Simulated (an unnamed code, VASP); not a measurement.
# MgSe in VASP and in the unnamed code

```
Mg Se
1.0
     4.49026    0.00000    0.00000
    -2.24513    3.88868    0.00000
     0.00000    0.00000    2.75881
Mg Se
1 1
Direct
  0.00000 0.00000 0.00000
  0.66667 0.33333 0.50000
```

Alike in both runs: task single point; functional PBE; k mesh 7 × 7 × 10; occupations gaussian, width 0.022 eV; no spin polarisation.

```csv
,VASP,unnamed code
version,VASP 6.6.1,unnamed code
potentials or method,"VASP PAW PBE potentials, release 64 (Mg, Se)",unnamed-code PAW
plane-wave cutoff (eV),600,420
valence electrons in the cell,8,26
```

VASP gave:

| Item | Value |
| --- | --- |
| gap on the k mesh at the Fermi level (eV) | none |
| pressure (GPa) | 2.7 |
| traceless stress, the component that is largest in VASP (GPa) | 9.14 |

Q: What did the unnamed code give for the same quantities?

A: gap on the k mesh at the Fermi level (eV): none; pressure (GPa): 2.7; traceless stress, the component that is largest in VASP (GPa): 9.13.

A gap of «none» marks a metal or a gap that the smearing closes. With one functional, cell and mesh, what is left measures potentials, basis and numerics. VASP's potentials hold 8 valence electrons a cell and the unnamed code's 26, so a difference there can come from the potentials and not from the codes.

How long it took:

|  | VASP | unnamed code |
| --- | --- | --- |
| wall time | not given | 2.2 s |
| run on | 1 core | 2 threads |
| processor | Intel Xeon 8259CL | Arm Neoverse V1 |
| launch command | `mpirun -np 1 vasp_std > vasp.out` | `dft run input.yaml --threads 2 --pin off --max-ram 5632MiB --backend cpu --events-out ev --progress --plain --runs-dir out` |

Each run was timed once on a shared host, so it is rough. A run may also have computed things that aren't shown. The unnamed code was a development build.
